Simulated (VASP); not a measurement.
# Si3B5 (P-62m) in VASP: single point with PBE

Aim: the single point of Si3B5 with PBE.

All numbers are computed with VASP 6.6.1; they aren't measurements. Logs are shortened: lines on timing, memory, paths and dates and some standing lists are left out, and cuts for length are marked.

## Step 1: The cell of the first run

The structure is hexagonal, space group P-62m (No. 189). Conventional cell: a = 5.173 Å, b = 5.173 Å, c = 3.087 Å, α = 90.00°, β = 90.00°, γ = 120.00°. Within 2.9 Å of Si (site symmetry m2m) lie 10 B at 2.22 to 2.52 Å and 2 Si at 2.54 Å. Within 2.3 Å of B (site symmetry m2m) lie 2 B at 1.73 Å and 4 Si at 2.22 Å. B (site symmetry -6) has 3 B at 1.73 Å within 2.3 Å.

The cell was generated, and may not be a known phase.

## Step 2: Single point, PBE

INCAR reads:

```
PREC = Accurate ; ENCUT = 500
EDIFF = 1E-6 ; ISMEAR = 0
SIGMA = 0.2 ; LREAL = F
LASPH = T ; NELM = 120
ALGO = Normal ; ISIF = 2
LWAVE = F ; LCHARG = T
GGA = PE ; LELF = T
LVHAR = T ; NBANDS = 24
GGA_COMPAT = F
```

KPOINTS reads:

```
regular mesh
0
Gamma
  3 3 5
```

POSCAR reads:

```
Si3B5
1.0
    5.1733381187      0.0000000026      0.0000000000
   -2.5866690616      4.4802422319      0.0000000000
    0.0000000000      0.0000000000      3.0874871606
Si B
3 5
Direct
    0.7163014461      0.0000000000      0.5000000000
    0.0000000000      0.7163014461      0.5000000000
    0.2836985539      0.2836985539      0.5000000000
    0.3302244041      0.0000000000      0.0000000000
    0.0000000000      0.3302244041      0.0000000000
    0.6697755959      0.6697755959      0.0000000000
    0.3333333333      0.6666666667      0.0000000000
    0.6666666667      0.3333333333      0.0000000000
```

Potentials or basis: VASP PAW PBE potentials, release 64 (Si, B).

On the command line:

```console
> cat potpaw_PBE.64/Si/POTCAR potpaw_PBE.64/B/POTCAR > POTCAR
> mpirun -np 1 vasp_std > vasp.out
```

OUTCAR:

```text
PREC = Accurate
   ENCUT = 500
   EDIFF = 1E-6
   ISMEAR = 0
   LREAL = F
   LASPH = T
   NELM = 120
   ISIF = 2
   GGA = PE

 ion  position               nearest neighbor table
   1  0.716  0.000  0.500-   6 2.22   6 2.22   5 2.22   5 2.22   8 2.42   8 2.42   7 2.42   7 2.42
                             4 2.52   4 2.52   2 2.54   3 2.54
   2  0.000  0.716  0.500-   6 2.22   6 2.22   4 2.22   4 2.22   7 2.42   7 2.42   8 2.42   8 2.42
                             5 2.52   5 2.52   1 2.54   3 2.54
   3  0.284  0.284  0.500-   5 2.22   5 2.22   4 2.22   4 2.22   8 2.42   8 2.42   7 2.42   7 2.42
                             6 2.52   6 2.52   1 2.54   2 2.54
   4  0.330  0.000  0.000-   7 1.73   8 1.73   3 2.22   3 2.22   2 2.22   2 2.22   1 2.52   1 2.52

   5  0.000  0.330  0.000-   8 1.73   7 1.73   3 2.22   3 2.22   1 2.22   1 2.22   2 2.52   2 2.52

   6  0.670  0.670  0.000-   7 1.73   8 1.73   2 2.22   2 2.22   1 2.22   1 2.22   3 2.52   3 2.52

   7  0.333  0.667  0.000-   4 1.73   5 1.73   6 1.73   2 2.42   2 2.42   1 2.42   1 2.42   3 2.42
                             3 2.42
   8  0.667  0.333  0.000-   5 1.73   4 1.73   6 1.73   1 2.42   1 2.42   2 2.42   2 2.42   3 2.42
                             3 2.42

  LATTYP: Found a hexagonal cell.
 ALAT       =     5.1733381187
 C/A-ratio  =     0.5968075331

  Lattice vectors:

 A1 = (   5.1733381187,   0.0000000026,   0.0000000000)
 A2 = (  -2.5866690616,   4.4802422319,   0.0000000000)
 A3 = (   0.0000000000,   0.0000000000,   3.0874871606)

Analysis of symmetry for initial positions (statically):
=====================================================================
 Subroutine PRICEL returns:
 Original cell was already a primitive cell.

 Routine SETGRP: Setting up the symmetry group for a
 hexagonal supercell.

 Subroutine GETGRP returns: Found 12 space group operations
 (whereof 12 operations were pure point group operations)
 out of a pool of 24 trial point group operations.

The static configuration has the point symmetry D_3h.

Analysis of symmetry for dynamics (positions and initial velocities):
=====================================================================
 Subroutine PRICEL returns:
 Original cell was already a primitive cell.

 Routine SETGRP: Setting up the symmetry group for a
 hexagonal supercell.

 Subroutine GETGRP returns: Found 12 space group operations
 (whereof 12 operations were pure point group operations)
 out of a pool of 24 trial point group operations.

The dynamic configuration has the point symmetry D_3h.

 Subroutine INISYM returns: Found 12 space group operations
 (whereof 12 operations are pure point group operations),
 and found     1 'primitive' translations

----------------------------------------------------------------------------------------

                                     Primitive cell

  volume of cell :      71.5612

  direct lattice vectors                    reciprocal lattice vectors
     5.173338119  0.000000003  0.000000000     0.193298790  0.111601109  0.000000000
    -2.586669062  4.480242232  0.000000000    -0.000000000  0.223202217  0.000000000
     0.000000000  0.000000000  3.087487161     0.000000000  0.000000000  0.323887987

  length of vectors
     5.173338119  5.173338119  3.087487161     0.223202217  0.223202217  0.323887987

  position of ions in fractional coordinates (direct lattice)
     0.716301446  1.000000000  0.500000000
     0.000000000  0.716301446  0.500000000
     0.283698554  0.283698554  0.500000000
     0.330224404  1.000000000  0.000000000
     0.000000000  0.330224404  0.000000000
     0.669775596  0.669775596  0.000000000
     0.333333333  0.666666667  0.000000000
     0.666666667  0.333333333  0.000000000

  ion indices of the primitive-cell ions
   primitive index   ion index
                 1           1
                 2           2
                 3           3
                 4           4
                 5           5
                 6           6
                 7           7
                 8           8

----------------------------------------------------------------------------------------

 KPOINTS: regular mesh

Automatic generation of k-mesh.
 Grid dimensions read from file:
 generate k-points for:    3    3    5

 Generating k-lattice:

  Cartesian coordinates                     Fractional coordinates (reciprocal lattice)
     0.064432930  0.037200370  0.000000000     0.333333333  0.000000000  0.000000000
    -0.000000000  0.074400739  0.000000000    -0.000000000  0.333333333  0.000000000
     0.000000000  0.000000000  0.064777597     0.000000000  0.000000000  0.200000000

  Length of vectors
     0.074400739  0.074400739  0.064777597

  Shift w.r.t. Gamma in fractional coordinates (k-lattice)
     0.000000000  0.000000000  0.000000000

 Subroutine IBZKPT returns following result:
 ===========================================

 Found      9 irreducible k-points:

 Following reciprocal coordinates:
            Coordinates               Weight
  0.000000  0.000000  0.000000      1.000000
  0.333333  0.000000  0.000000      6.000000
  0.333333  0.333333  0.000000      2.000000
  0.000000  0.000000  0.200000      2.000000
  0.333333  0.000000  0.200000     12.000000
  0.333333  0.333333  0.200000      4.000000
  0.000000  0.000000  0.400000      2.000000
  0.333333  0.000000  0.400000     12.000000
  0.333333  0.333333  0.400000      4.000000
   k-points           NKPTS =      9   k-points in BZ     NKDIM =      9   number of bands    NBANDS=     24
   number of dos      NEDOS =    301   number of ions     NIONS =      8
   total plane-waves  NPLWV =  38400
   dimension x,y,z NGX =    40 NGY =   40 NGZ =   24
   dimension x,y,z NGXF=    80 NGYF=   80 NGZF=   48
   ions per type =               3   5
   NGX,Y,Z   is equivalent  to a cutoff of  12.85, 12.85, 12.92 a.u.
   NGXF,Y,Z  is equivalent  to a cutoff of  25.71, 25.71, 25.85 a.u.
 SYSTEM =  unknown system
   PREC   = accura    normal or accurate (medium, high low for compatibility)
   ISTART =      0    job   : 0-new  1-cont  2-samecut
   ICHARG =      2    charge: 1-file 2-atom 10-const
   ISPIN  =      1    spin polarized calculation?
   LNONCOLLINEAR =      F non collinear calculations
   LSORBIT =      F    spin-orbit coupling
   LASPH  =      T    aspherical Exc in radial PAW
   ENCUT  =  500.0 eV  36.75 Ry    6.06 a.u.   9.43  9.43  5.63*2*pi/ulx,y,z
   NELM   =    120;   NELMIN=  2; NELMDL= -5     # of ELM steps
   EDIFF  = 0.1E-05   stopping-criterion for ELM
   LREAL  =      F    real-space projection
   EDIFFG = 0.1E-04   stopping-criterion for IOM
   NSW    =      0    number of steps for IOM
   IBRION =     -1    ionic relax: 0-MD 1-quasi-New 2-CG
   NFREE  =      0    steps in history (QN), initial steepest desc. (CG)
   ISIF   =      2    stress and relaxation
   ISYM   =      2    0-nonsym 1-usesym 2-fastsym
   POTIM  = 0.5000    time-step for ionic-motion
   TEBEG  =    0.0;   TEEND  =   0.0 temperature during run
   PSTRESS=    0.0 pullay stress
   NELECT =      27.0000    total number of electrons
   NUPDOWN=      -1.0000    fix difference up-down
   EMIN   =  10.00;   EMAX   =-10.00  energy-range for DOS
   EFERMI =   0.00;   METHOD = LEGACY
   ISMEAR =     0;   SIGMA  =   0.20  broadening in eV -4-tet -1-fermi 0-gaus
   EFERMI_NEDOS =   21; number of points for ismear=-14 and -15
   IALGO  =     38    algorithm
   IMIX   =      4    mixing-type and parameters
     AMIX     =   0.40;   BMIX     =  1.00
     AMIX_MAG =   1.60;   BMIX_MAG =  1.00
  volume/ion in A,a.u.               =       8.95        60.36
  Fermi-wavevector in a.u.,A,eV,Ry     =   1.182961  2.235471 19.039932  1.399396
  Thomas-Fermi vector in A             =   2.319204
   LORBIT       =      0    0 simple, 1 ext, 2 COOP (PROOUT), +10 PAW based schemes
   GGA     = PE    functional components
   LHFCALC =     F    Hartree Fock is set to
   AEXX    =    0.0000 exact exchange contribution
   IVDW    =     0    specifies the selected vdW correction
   LEPSILON=     F    determine dielectric tensor
   LRPA    =     F    only Hartree local field effects (RPA)
 non-spin polarized calculation
 Gauss-broadening in eV      SIGMA  =   0.20
  energy-cutoff  :      500.00
  volume of cell :       71.56
 maximum number of plane-waves:      1824
 NGX is ok and might be reduce to    40

 number of electron      27.0000000 magnetization

 Free energy of the ion-electron system (eV)
  ---------------------------------------------------
  ext. energy  EPLUGINS =         0.00000000
  ---------------------------------------------------
  free energy    TOTEN  =       -45.40757451 eV

  energy without entropy =      -45.38649504  energy(sigma->0) =      -45.39703477

 E-fermi :  10.2344     XC(G=0): -11.9700

 val. band max:       10.1760968884   @ k =   0.3333   0.3333   0.0000
 cond. band min:      10.2694770871   @ k =   0.0000   0.0000   0.0000
 fundamental gap:      0.0933801987
 Fermi energy:        10.2343716709

 k-point     1 :       0.0000    0.0000    0.0000
  band No.  band energies     occupation
      1      -6.1811      2.00000
      2      -0.1386      2.00000
      3      -0.1386      2.00000
      4       0.0648      2.00000
      5       0.1223      2.00000
      6       0.1223      2.00000
[... 16 lines left out ...]
     23      15.5964      0.00000
     24      16.6521      0.00000

 k-point     2 :       0.3333    0.0000    0.0000
  band No.  band energies     occupation
      1      -5.4602      2.00000
      2      -3.3221      2.00000
      3      -1.4325      2.00000
      4      -0.9599      2.00000
      5       2.6305      2.00000
      6       2.9072      2.00000
[... 16 lines left out ...]
     23      16.4234      0.00000
     24      17.0659      0.00000
[... 160 lines left out ...]
     23      17.4335      0.00000
     24      18.4976      0.00000

 k-point     9 :       0.3333    0.3333    0.4000
  band No.  band energies     occupation
      1      -2.0488      2.00000
      2      -2.0488      2.00000
      3      -1.6339      2.00000
      4       0.9970      2.00000
      5       0.9970      2.00000
      6       1.0270      2.00000
[... 16 lines left out ...]
     23      15.4851      0.00000
     24      16.0270      0.00000

------------------------ aborting loop because EDIFF is reached ----------------------------------------

  FORCE on cell =-STRESS in cart. coord.  units (eV):
  Direction    XX          YY          ZZ          XY          YZ          ZX
  --------------------------------------------------------------------------------------
  -------------------------------------------------------------------------------------
  Total       -0.3029705     -0.3029705     -0.3789303     -0.0000000     -0.0000000      0.0000000
  in kB       -6.7831799     -6.7831799     -8.4838393     -0.0000000     -0.0000000      0.0000000
  external PRESSURE =      -7.3500663 kB  Pullay stress =       0.0000000 kB

 VOLUME and BASIS-vectors are now :
 -----------------------------------------------------------------------------
  energy-cutoff  :      500.00
  volume of cell :       71.56
      direct lattice vectors                 reciprocal lattice vectors
     5.173338119  0.000000003  0.000000000     0.193298790  0.111601109  0.000000000
    -2.586669062  4.480242232  0.000000000    -0.000000000  0.223202217  0.000000000
     0.000000000  0.000000000  3.087487161     0.000000000  0.000000000  0.323887987

 POSITION                                       TOTAL-FORCE (eV/Angst)
 -----------------------------------------------------------------------------------
      3.70567      0.00000      1.54374        -0.063561     -0.000000      0.000000
     -1.85283      3.20920      1.54374         0.031780     -0.055045     -0.000000
      0.73383      1.27104      1.54374         0.031780      0.055045      0.000000
      1.70836      0.00000      0.00000         0.048424      0.000000     -0.000000
     -0.85418      1.47949      0.00000        -0.024212      0.041936      0.000000
      1.73249      3.00076      0.00000        -0.024212     -0.041936     -0.000000
     -0.00000      2.98683      0.00000        -0.000000     -0.000000     -0.000000
      2.58667      1.49341      0.00000        -0.000000      0.000000     -0.000000
 -----------------------------------------------------------------------------------
    total drift:                               -0.000000     -0.000000      0.000000

  FREE ENERGIE OF THE ION-ELECTRON SYSTEM (eV)
  ---------------------------------------------------
  free  energy   TOTEN  =       -45.4075745081 eV

  energy  without entropy=      -45.3864950394  energy(sigma->0) =      -45.39703477
```

Run time: 19 s. Hardware: 1 thread of Intel Xeon 8481C, shared host; peak memory 0.18 GiB.

Results:

```
Free energy            : -45.4076 eV
Pressure               : -0.7 GPa
Largest force          : 0.064 eV/Å
Band gap on the k mesh : zero (an odd number of electrons rules out a gap without spin polarisation)
```

Forces in eV/Å, atoms in the order of the input:
```
Si  -0.064  0.000  0.000
Si   0.032 -0.055  0.000
Si   0.032  0.055  0.000
B    0.048  0.000  0.000
B   -0.024  0.042  0.000
B   -0.024 -0.042  0.000
B    0.000  0.000  0.000
B    0.000  0.000  0.000
```

Levels at points of the mesh, in eV from the Fermi level:
```csv
k point,band 11,band 12,band 13,band 14,band 15,band 16
"(0.00, 0.00, 0.00)",0.04,0.68,0.68,1.33,2.73,2.73
```

Caveat: the k points lie up to 0.47 Å⁻¹ apart, too coarse for converged energies and pressures of a metal; an odd number of electrons without spin polarisation forces a metal; a magnetic or distorted state may lie lower.

The gap in the log of VASP goes by the Fermi energy; the results here count the filled bands.